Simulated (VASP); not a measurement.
Here is a VASP 6.6.1 calculation.

File INCAR:

```
SYSTEM = F
ALGO = Normal
EDIFF = 1E-6
EDIFFG = -0.01
ENCUT = 520
GGA = PE
IBRION = 2
ISIF = 2
ISMEAR = -1
LASPH = .True.
LCHARG = .False.
LREAL = .False.
LWAVE = .False.
NELM = 100
NSW = 80
PREC = Accurate
SIGMA = 0.01
```

File KPOINTS:

```
k-points
0
Gamma
  1 1 1
  0 0 0
```

File POSCAR:

```
F
1.0
   12.0000000000      0.0000000000      0.0000000000
    0.0000000000     12.3000000000      0.0000000000
    0.0000000000      0.0000000000     12.6000000000
F
2
Direct
    0.5000000000      0.5000000000      0.4436507937
    0.5000000000      0.5000000000      0.5563492063
```

Potentials or basis: VASP PAW PBE potentials, release 64 (F).

Run with:

```console
$ cat potpaw_PBE.64/F/POTCAR > POTCAR
$ mpirun -np 1 vasp_gam > vasp.out
```

Estimate the gap between the frontier levels.

3.41 eV.

Predict the energy gained by relaxing.

0.2 meV/atom.

Step by step:
```
step  energy change (eV)  largest force (eV/Å)  pressure (GPa)
   1              0.0000                0.1566            0.00
   2              0.0016                0.3576           -0.02
   3             -0.0003                0.0001           -0.01
```

Timing: the PBE relaxation behind this (2 atoms in its input) took 5.2 min on one MPI rank of AMD EPYC 7R13. The host was shared with other jobs, which can slow a run.
